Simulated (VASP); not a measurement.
# HC12 in VASP: notebook, part 2 of 2

VASP 6.6.1. Earlier steps stand in the parts before.

**4. Single point, PBE**

The input, INCAR:

```
SYSTEM = HC12
ALGO = Normal
DIPOL = 0.5 0.5 0.287
EDIFF = 1E-7
ENCUT = 520
GGA = PE
IDIPOL = 3
ISIF = 2
ISMEAR = 0
LASPH = .TRUE.
LCHARG = .FALSE.
LDIPOL = .TRUE.
LREAL = Auto
LWAVE = .FALSE.
NBANDS = 68
NELM = 60
PREC = Accurate
SIGMA = 0.05
```

The input, KPOINTS:

```
k-points
0
G
  5 5 1
  0 0 0
```

The input, POSCAR:

```
HC12
1.0
    5.0509324483      0.0000000000      0.0000000000
    0.0000000000      5.0509324483      0.0000000000
    0.0000000000      0.0000000000     22.3754933530
C H
24 2
Direct
    0.0000000000      0.2500000000      0.1787670080
    0.0000000000      0.7500000000      0.1787670080
    0.5000000000      0.2500000000      0.1787670080
    0.5000000000      0.7500000000      0.1787670080
    0.0000000000      0.0000000000      0.2186716990
    0.0000000000      0.5000000000      0.2186716990
    0.5000000000      0.0000000000      0.2186716990
    0.5000000000      0.5000000000      0.2186716990
    0.2500000000      0.0000000000      0.2585763899
    0.2500000000      0.5000000000      0.2585763899
    0.7500000000      0.0000000000      0.2585763899
    0.7500000000      0.5000000000      0.2585763899
    0.2500000000      0.2500000000      0.2976014419
    0.2500000000      0.7500000000      0.2976014419
    0.7500000000      0.2500000000      0.2976014419
    0.7500000000      0.7500000000      0.2976014419
    0.0000000000      0.2500000000      0.3394883053
    0.0000000000      0.7500000000      0.3394883053
    0.5000000000      0.2500000000      0.3394883053
    0.5000000000      0.7500000000      0.3394883053
    0.0000000000      0.0000000000      0.3743154719
    0.0000000000      0.5000000000      0.3743154719
    0.5000000000      0.0000000000      0.3743154719
    0.5000000000      0.5000000000      0.3743154719
    0.7376721994      0.3750000000      0.3944267603
    1.2623278006      0.3750000000      0.3944267603
```

Potentials or basis: VASP PAW PBE potentials, release 64 (C, H).

The run is started by

```bash
$ cat potpaw_PBE.64/C/POTCAR potpaw_PBE.64/H/POTCAR > POTCAR
$ mpirun -np 1 vasp_std > vasp.out
```

OUTCAR:

```text
SYSTEM = HC12
   EDIFF = 1E-7
   ENCUT = 520
   GGA = PE
   ISIF = 2
   ISMEAR = 0
   LASPH = .TRUE.
   LREAL = Auto
   NELM = 60
   PREC = Accurate

 ion  position               nearest neighbor table
   1  0.000  0.250  0.179-   5 1.55   6 1.55
   2  0.000  0.750  0.179-   5 1.55   6 1.55
   3  0.500  0.250  0.179-   7 1.55   8 1.55
   4  0.500  0.750  0.179-   7 1.55   8 1.55
   5  0.000  0.000  0.219-   9 1.55  11 1.55   1 1.55   2 1.55
   6  0.000  0.500  0.219-  10 1.55  12 1.55   1 1.55   2 1.55
   7  0.500  0.000  0.219-   9 1.55  11 1.55   3 1.55   4 1.55
   8  0.500  0.500  0.219-  10 1.55  12 1.55   3 1.55   4 1.55
   9  0.250  0.000  0.259-  13 1.54  14 1.54   5 1.55   7 1.55
  10  0.250  0.500  0.259-  13 1.54  14 1.54   6 1.55   8 1.55
[... 8 lines left out ...]
  19  0.500  0.250  0.339-  23 1.48  24 1.48  13 1.57  15 1.57
  20  0.500  0.750  0.339-  23 1.48  24 1.48  14 1.57  16 1.57
  21  0.000  0.000  0.374-  17 1.48  18 1.48
  22  0.000  0.500  0.374-  17 1.48  18 1.48
  23  0.500  0.000  0.374-  19 1.48  20 1.48
  24  0.500  0.500  0.374-  25 1.43  26 1.43  19 1.48  20 1.48
  25  0.738  0.375  0.394-  24 1.43
  26  0.262  0.375  0.394-  24 1.43

  LATTYP: Found a simple tetragonal cell.
 ALAT       =     5.0509324483
 C/A-ratio  =     4.4299727985

  Lattice vectors:

 A1 = (   5.0509324483,   0.0000000000,   0.0000000000)
 A2 = (   0.0000000000,   5.0509324483,   0.0000000000)
 A3 = (   0.0000000000,   0.0000000000,  22.3754933530)

Analysis of symmetry for initial positions (statically):
=====================================================================
 Subroutine PRICEL returns:
 Original cell was already a primitive cell.

 Routine SETGRP: Setting up the symmetry group for a
 simple tetragonal supercell.

 Subroutine GETGRP returns: Found  2 space group operations
 (whereof  2 operations were pure point group operations)
 out of a pool of 16 trial point group operations.
[... 176 lines left out ...]
   LEPSILON=     F    determine dielectric tensor
   LRPA    =     F    only Hartree local field effects (RPA)
 non-spin polarized calculation
 Gauss-broadening in eV      SIGMA  =   0.05
  energy-cutoff  :      520.00
  volume of cell :      570.84
 maximum number of plane-waves:     15407
 NGX is ok and might be reduce to    40

 dipolmoment           0.000000      0.000000      0.017558 electrons x Angstroem

 number of electron      98.0000008 magnetization

 dipolmoment           0.000000      0.000000     -0.145060 electrons x Angstroem

 Free energy of the ion-electron system (eV)
  ---------------------------------------------------
  ext. energy  EPLUGINS =         0.00000000
  ---------------------------------------------------
  free energy    TOTEN  =      -198.77478101 eV

  energy without entropy =     -198.76788043  energy(sigma->0) =     -198.77133072

 E-fermi :  -2.8916     XC(G=0):  -4.2091

 val. band max:       -2.9013849035   @ k =   0.4000   0.4000   0.0000
 cond. band min:      -2.8692288452   @ k =   0.2000   0.0000   0.0000
 fundamental gap:      0.0321560582
 Fermi energy:        -2.8916075956

 k-point     1 :       0.0000    0.0000    0.0000
  band No.  band energies     occupation
      1     -23.7219      2.00000
      2     -21.2138      2.00000
      3     -19.5718      2.00000
      4     -19.5094      2.00000
      5     -19.3413      2.00000
      6     -19.3291      2.00000
[... 565 lines left out ...]
     60       4.3206      0.00000
     61       4.7511      0.00000
 [bands above 61 left out]

------------------------ aborting loop because EDIFF is reached ----------------------------------------

 vacuum level on the upper side and lower side of the slab       (xc-potential included)        -0.569         0.431

  FORCE on cell =-STRESS in cart. coord.  units (eV):
  Direction    XX          YY          ZZ          XY          YZ          ZX
  --------------------------------------------------------------------------------------
  -------------------------------------------------------------------------------------
  Total      -22.5456906     -5.7290868      0.3750499      0.0000000      4.9638866      0.0000000
  in kB      -63.2788218    -16.0797852      1.0526499      0.0000000     13.9321036      0.0000000
  external PRESSURE =     -26.1019857 kB  Pullay stress =       0.0000000 kB

 VOLUME and BASIS-vectors are now :
 -----------------------------------------------------------------------------
  energy-cutoff  :      520.00
  volume of cell :      570.84
      direct lattice vectors                 reciprocal lattice vectors
     5.050932448  0.000000000  0.000000000     0.197983246  0.000000000  0.000000000
     0.000000000  5.050932448  0.000000000     0.000000000  0.197983246  0.000000000
     0.000000000  0.000000000 22.375493353     0.000000000  0.000000000  0.044691752

 POSITION                                       TOTAL-FORCE (eV/Angst)
 -----------------------------------------------------------------------------------
      0.00000      1.26273      4.00000         0.000000      0.032883      2.193275
      0.00000      3.78820      4.00000         0.000000     -0.040778      2.187583
      2.52547      1.26273      4.00000         0.000000      0.025866      2.178179
      2.52547      3.78820      4.00000         0.000000     -0.032656      2.170201
      0.00000      0.00000      4.89289         0.000000     -0.020494     -2.518919
      0.00000      2.52547      4.89289         0.000000      0.004315     -2.548587
[... 18 lines left out ...]
      3.72593      1.89410      8.82549        -0.280537      3.218195      1.402136
      1.32500      1.89410      8.82549         0.280537      3.218195      1.402136
 -----------------------------------------------------------------------------------
    total drift:                                0.000000      0.000461      0.044864

  FREE ENERGIE OF THE ION-ELECTRON SYSTEM (eV)
  ---------------------------------------------------
  free  energy   TOTEN  =      -198.7747810089 eV

  energy  without entropy=     -198.7678804335  energy(sigma->0) =     -198.77133072

 vacuum level on the upper side and lower side of the slab         3.534         4.559
```

stdout:

```text
POSCAR found type information on POSCAR C H
 POSCAR found :  2 types and      26 ions
 scaLAPACK will be used
 LDA part: xc-table for (Slater+PW92), standard interpolation
 POSCAR, INCAR and KPOINTS ok, starting setup
 FFT: planning ... GRIDC
 FFT: planning ... GRID_SOFT
 FFT: planning ... GRID
 WAVECAR not read
 entering main loop
```

Run time: 13 min. Hardware: 1 thread of AMD EPYC 7R13 (Zen 3), shared host; peak memory 0.63 GiB.

Results:

| Quantity | Value |
| --- | --- |
| Free energy | -198.7748 eV |
| Largest force | 3.522 eV/Å |
| Band gap on the k mesh | zero (bands 49 and 50 overlap by 0.13 eV) |

Forces in eV/Å, atoms in the order of the input:
```
C    0.000  0.033  2.193
C    0.000 -0.041  2.188
C    0.000  0.026  2.178
C    0.000 -0.033  2.170
C    0.000 -0.020 -2.519
C    0.000  0.004 -2.549
C    0.000 -0.010 -2.508
C    0.000  0.004 -2.520
C   -0.042  0.021  0.134
C   -0.014 -0.043  0.208
C    0.042  0.021  0.134
C    0.014 -0.043  0.208
C    0.063 -0.259 -0.295
C    0.063 -0.134  0.236
C   -0.063 -0.259 -0.295
C   -0.063 -0.134  0.236
C    0.000 -0.552 -1.833
C    0.000  0.344 -0.199
C    0.000 -0.833 -2.589
C    0.000  0.453 -0.296
C    0.000  0.153  0.267
C    0.000 -2.225  0.991
C    0.000  0.145  0.326
C    0.000 -3.053  1.328
H   -0.281  3.218  1.402
H    0.281  3.218  1.402
```

**5. Single point, PBE**

The input, INCAR:

```
SYSTEM = HC12
ALGO     = Normal         ! electronic algorithm
DIPOL    = 0.5 0.5 0.289
EDIFF    = 1E-6           ! SCF threshold, eV
ENCUT    = 520            ! plane-wave cutoff, eV
GGA      = PE             ! functional
IDIPOL   = 3            
ISIF     = 2              ! what is computed and relaxed
ISMEAR   = 0              ! smearing method
LASPH    = .True.         ! aspherical terms in the spheres
LCHARG   = .True.         ! write CHGCAR
LDIPOL   = .True.       
LELF     = .True.         ! ELF
LREAL    = Auto         
LVACPOTAV= .True.       
LVHAR    = .True.       
LWAVE    = .False.        ! write WAVECAR
NBANDS   = 68             ! bands
NELM     = 100            ! most SCF steps
PREC     = Accurate       ! precision mode
SIGMA    = 0.05           ! smearing width, eV
```

The input, KPOINTS:

```
k-points
0
Gamma
  5 5 1
  0 0 0
```

POSCAR, as its differences from that of step 4:

```diff
@@ -32,3 +32,3 @@
     0.5000000000      0.5000000000      0.3743154719
-    0.7376721994      0.3750000000      0.3944267603
-    1.2623278006      0.3750000000      0.3944267603
+    0.7376721994      0.3750000000      0.4230294816
+    1.2623278006      0.3750000000      0.4230294816
```

The run is started by

```bash
$ cat potpaw_PBE.64/C/POTCAR potpaw_PBE.64/H/POTCAR > POTCAR
$ mpirun -np 1 vasp_std > vasp.out
```

Wall time 12 min (1 thread of AMD EPYC 7R13 (Zen 3), shared host); peak memory 0.62 GiB.

It converged, with:

```
Free energy            : -198.1342 eV
Largest force          : 3.964 eV/Å
Band gap on the k mesh : zero (bands 49 and 50 overlap by 0.26 eV)
```

Forces in eV/Å, atoms in the order of the input:
```
C    0.000  0.039  2.138
C    0.000 -0.044  2.117
C    0.000  0.034  2.131
C    0.000 -0.038  2.113
C    0.000 -0.043 -2.483
C    0.000  0.024 -2.527
C    0.000 -0.033 -2.496
C    0.000  0.021 -2.517
C   -0.023  0.044  0.142
C   -0.025 -0.039  0.194
C    0.023  0.044  0.142
C    0.025 -0.039  0.194
C    0.054  0.015  0.106
C    0.031 -0.261  0.197
C   -0.054  0.015  0.106
C   -0.031 -0.261  0.197
C    0.000 -0.258 -0.745
C    0.000  0.472  0.165
C    0.000 -0.353 -1.036
C    0.000  0.608  0.174
C    0.000  0.400  0.318
C    0.000 -2.177  2.049
C    0.000  0.447  0.402
C    0.000 -2.814  2.791
H   -0.196  2.098 -1.936
H    0.196  2.098 -1.936
```

Levels at points of the mesh, in eV from the Fermi level:
| k point | band 46 | band 47 | band 48 | band 49 | band 50 | band 51 | band 52 | band 53 |
| --- | --- | --- | --- | --- | --- | --- | --- | --- |
| (0.00, 0.00, 0.00) | -1.15 | -1.01 | -0.34 | -0.21 | -0.17 | -0.02 | 0.70 | 2.42 |

**6. Overview**

```csv
cell,gap on the mesh (eV),largest force (eV/Å)
"as given, atomic positions A",none,4.87
"as given, atomic positions B",none,3.50
"as given, atomic positions C",none,3.52
"as given, atomic positions D",none,3.96
```

Alike in all rows: task single point; level PBE; potentials or basis VASP PAW PBE potentials, release 64 (C, H); no spin polarisation; k mesh 5 × 5 × 1; cutoff (eV) 520; smearing gaussian 0.05 eV.

Total energies depend on the potentials used, so only differences within one code and one set of settings carry meaning.

The gap in the log of VASP goes by the Fermi energy; the results here count the filled bands.